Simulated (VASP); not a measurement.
# Si4BN3 (P-43m) in VASP: single point with PBE

Aim: the single point of Si4BN3 with PBE.

Everything below comes from runs of VASP 6.6.1. Logs are shortened: lines on timing, memory, paths and dates and some standing lists are left out, and cuts for length are marked.

### 1 The cell of the first run

The structure is cubic, space group P-43m (No. 215). Conventional cell: a = 4.372 Å, b = 4.372 Å, c = 4.372 Å, α = 90.00°, β = 90.00°, γ = 90.00°. Si (site symmetry 3m) has 3 N at 1.88 Å and 1 B at 1.95 Å within 2.5 Å. Within 2.6 Å of B (site symmetry -43m) lie 4 Si at 1.95 Å. Within 2.5 Å of N (site symmetry -42m) lie 4 Si at 1.88 Å.

### 2 Single point, PBE

The input, INCAR:

```
  PREC = Accurate
  ENCUT = 600
  EDIFF = 1E-6
  ISMEAR = 0
  SIGMA = 0.1
  LREAL = False
  LASPH = True
  NELM = 120
  ALGO = Normal
  ISIF = 2
  LWAVE = False
  LCHARG = False
  GGA = PE
  NBANDS = 27
  GGA_COMPAT = False
```

The input, KPOINTS:

```
Automatic mesh
0
Gamma
  4 4 4
```

The input, POSCAR:

```
Si4BN3
1.0
    4.3717731237      0.0000000000      0.0000000000
    0.0000000000      4.3717731237      0.0000000000
    0.0000000000      0.0000000000      4.3717731237
Si B N
4 1 3
Direct
    0.7426367917      0.2573632083      0.7426367917
    0.7426367917      0.7426367917      0.2573632083
    0.2573632083      0.2573632083      0.2573632083
    0.2573632083      0.7426367917      0.7426367917
    0.0000000000      0.0000000000      0.0000000000
    0.5000000000      0.5000000000      0.0000000000
    0.5000000000      0.0000000000      0.5000000000
    0.0000000000      0.5000000000      0.5000000000
```

Potentials or basis: VASP PAW PBE potentials, release 64 (Si, B, N).

Launch:

```bash
cat potpaw_PBE.64/Si/POTCAR potpaw_PBE.64/B/POTCAR potpaw_PBE.64/N/POTCAR > POTCAR
mpirun -np 1 vasp_std > vasp.out
```

OUTCAR:

```text
PREC = Accurate
   ENCUT = 600
   EDIFF = 1E-6
   ISMEAR = 0
   LREAL = False
   LASPH = True
   NELM = 120
   ISIF = 2
   GGA = PE

 ion  position               nearest neighbor table
   1  0.743  0.257  0.743-   6 1.88   7 1.88   8 1.88   5 1.95   3 3.00   4 3.00   2 3.00   3 3.09
                             3 3.09   4 3.09   2 3.09   2 3.09   4 3.09
   2  0.743  0.743  0.257-   6 1.88   7 1.88   8 1.88   5 1.95   3 3.00   4 3.00   1 3.00   3 3.09
                             3 3.09   4 3.09   1 3.09   1 3.09   4 3.09
   3  0.257  0.257  0.257-   6 1.88   7 1.88   8 1.88   5 1.95   2 3.00   4 3.00   1 3.00   1 3.09
                             4 3.09   2 3.09   4 3.09   1 3.09   2 3.09
   4  0.257  0.743  0.743-   6 1.88   7 1.88   8 1.88   5 1.95   2 3.00   3 3.00   1 3.00   3 3.09
                             1 3.09   3 3.09   2 3.09   1 3.09   2 3.09
   5  0.000  0.000  0.000-   1 1.95   2 1.95   3 1.95   4 1.95
   6  0.500  0.500  0.000-   1 1.88   2 1.88   3 1.88   4 1.88
   7  0.500  0.000  0.500-   1 1.88   2 1.88   3 1.88   4 1.88
   8  0.000  0.500  0.500-   1 1.88   2 1.88   3 1.88   4 1.88

  LATTYP: Found a simple cubic cell.
 ALAT       =     4.3717731237

  Lattice vectors:

 A1 = (   4.3717731237,   0.0000000000,   0.0000000000)
 A2 = (   0.0000000000,   4.3717731237,   0.0000000000)
 A3 = (   0.0000000000,   0.0000000000,   4.3717731237)

Analysis of symmetry for initial positions (statically):
=====================================================================
 Subroutine PRICEL returns:
 Original cell was already a primitive cell.

 Routine SETGRP: Setting up the symmetry group for a
 simple cubic supercell.

 Subroutine GETGRP returns: Found 24 space group operations
 (whereof 24 operations were pure point group operations)
 out of a pool of 48 trial point group operations.

The static configuration has the point symmetry T_d .

Analysis of symmetry for dynamics (positions and initial velocities):
=====================================================================
 Subroutine PRICEL returns:
 Original cell was already a primitive cell.

 Routine SETGRP: Setting up the symmetry group for a
 simple cubic supercell.

 Subroutine GETGRP returns: Found 24 space group operations
 (whereof 24 operations were pure point group operations)
 out of a pool of 48 trial point group operations.

The dynamic configuration has the point symmetry T_d .

 Subroutine INISYM returns: Found 24 space group operations
 (whereof 24 operations are pure point group operations),
 and found     1 'primitive' translations

[... 97 lines left out ...]
   ISIF   =      2    stress and relaxation
   ISYM   =      2    0-nonsym 1-usesym 2-fastsym
   POTIM  = 0.5000    time-step for ionic-motion
   TEBEG  =    0.0;   TEEND  =   0.0 temperature during run
   PSTRESS=    0.0 pullay stress
   NELECT =      34.0000    total number of electrons
   NUPDOWN=      -1.0000    fix difference up-down
   EMIN   =  10.00;   EMAX   =-10.00  energy-range for DOS
   EFERMI =   0.00;   METHOD = LEGACY
   ISMEAR =     0;   SIGMA  =   0.10  broadening in eV -4-tet -1-fermi 0-gaus
   EFERMI_NEDOS =   21; number of points for ismear=-14 and -15
   IALGO  =     38    algorithm
   IMIX   =      4    mixing-type and parameters
     AMIX     =   0.40;   BMIX     =  1.00
     AMIX_MAG =   1.60;   BMIX_MAG =  1.00
  volume/ion in A,a.u.               =      10.44        70.48
  Fermi-wavevector in a.u.,A,eV,Ry     =   1.213138  2.292498 20.023744  1.471704
  Thomas-Fermi vector in A             =   2.348600
   LORBIT       =      0    0 simple, 1 ext, 2 COOP (PROOUT), +10 PAW based schemes
   GGA     = PE    functional components
   LHFCALC =     F    Hartree Fock is set to
   AEXX    =    0.0000 exact exchange contribution
   IVDW    =     0    specifies the selected vdW correction
   LEPSILON=     F    determine dielectric tensor
   LRPA    =     F    only Hartree local field effects (RPA)
 non-spin polarized calculation
 Gauss-broadening in eV      SIGMA  =   0.10
  energy-cutoff  :      600.00
  volume of cell :       83.56
 maximum number of plane-waves:      2809
 NGX is ok and might be reduce to    36

 number of electron      33.9999996 magnetization

 Free energy of the ion-electron system (eV)
  ---------------------------------------------------
  ext. energy  EPLUGINS =         0.00000000
  ---------------------------------------------------
  free energy    TOTEN  =       -55.44472131 eV

  energy without entropy =      -55.43256681  energy(sigma->0) =      -55.43864406

 E-fermi :  10.9906     XC(G=0): -11.3788

 val. band max:       10.7479505922   @ k =   0.5000   0.5000   0.5000
 cond. band min:      11.0109159694   @ k =   0.5000   0.2500   0.0000
 fundamental gap:      0.2629653772
 Fermi energy:        10.9906002675

 k-point     1 :       0.0000    0.0000    0.0000
  band No.  band energies     occupation
      1      -9.9262      2.00000
      2      -7.3117      2.00000
      3      -7.3117      2.00000
      4      -0.6189      2.00000
      5      -0.6189      2.00000
      6      -0.6189      2.00000
[... 289 lines left out ...]
     26      14.8699      0.00000
     27      15.5136      0.00000

------------------------ aborting loop because EDIFF is reached ----------------------------------------

  FORCE on cell =-STRESS in cart. coord.  units (eV):
  Direction    XX          YY          ZZ          XY          YZ          ZX
  --------------------------------------------------------------------------------------
  -------------------------------------------------------------------------------------
  Total       -0.3246682     -0.3246682     -0.3246682     -0.0000000      0.0000000     -0.0000000
  in kB       -6.2255475     -6.2255475     -6.2255475     -0.0000000      0.0000000     -0.0000000
  external PRESSURE =      -6.2255475 kB  Pullay stress =       0.0000000 kB

 VOLUME and BASIS-vectors are now :
 -----------------------------------------------------------------------------
  energy-cutoff  :      600.00
  volume of cell :       83.56
      direct lattice vectors                 reciprocal lattice vectors
     4.371773124  0.000000000  0.000000000     0.228740141  0.000000000  0.000000000
     0.000000000  4.371773124  0.000000000     0.000000000  0.228740141  0.000000000
     0.000000000  0.000000000  4.371773124     0.000000000  0.000000000  0.228740141

 POSITION                                       TOTAL-FORCE (eV/Angst)
 -----------------------------------------------------------------------------------
      3.24664      1.12513      3.24664        -0.010870      0.010870     -0.010870
      3.24664      3.24664      1.12513        -0.010870     -0.010870      0.010870
      1.12513      1.12513      1.12513         0.010870      0.010870      0.010870
      1.12513      3.24664      3.24664         0.010870     -0.010870     -0.010870
      0.00000      0.00000      0.00000         0.000000     -0.000000      0.000000
      2.18589      2.18589      0.00000         0.000000     -0.000000      0.000000
      2.18589      0.00000      2.18589         0.000000     -0.000000     -0.000000
      0.00000      2.18589      2.18589         0.000000     -0.000000     -0.000000
 -----------------------------------------------------------------------------------
    total drift:                               -0.000000     -0.000000     -0.000000

  FREE ENERGIE OF THE ION-ELECTRON SYSTEM (eV)
  ---------------------------------------------------
  free  energy   TOTEN  =       -55.4447213125 eV

  energy  without entropy=      -55.4325668095  energy(sigma->0) =      -55.43864406
```

stdout:

```text
POSCAR found type information on POSCAR SiB N
 POSCAR found :  3 types and       8 ions
 scaLAPACK will be used
 LDA part: xc-table for (Slater+PW92), standard interpolation
 POSCAR, INCAR and KPOINTS ok, starting setup
 FFT: planning ... GRIDC
 FFT: planning ... GRID_SOFT
 FFT: planning ... GRID
 WAVECAR not read
 entering main loop
```

Run time: 16 s. Hardware: 1 thread of Intel Xeon 8481C, shared host; peak memory 0.21 GiB.

Results:

```yaml
Free_energy: -55.4447 eV
Pressure: -0.6 GPa
Largest_force: 0.019 eV/Å
Band_gap_on_the_k_mesh: zero (bands 17 and 18 overlap by 3.62 eV)
```

Forces on the atoms (eV/Å):
```
Si  -0.011  0.011 -0.011
Si  -0.011 -0.011  0.011
Si   0.011  0.011  0.011
Si   0.011 -0.011 -0.011
B    0.000  0.000  0.000
N    0.000  0.000  0.000
N    0.000  0.000  0.000
N    0.000  0.000  0.000
```

The gap in the log of VASP goes by the Fermi energy; the results here count the filled bands.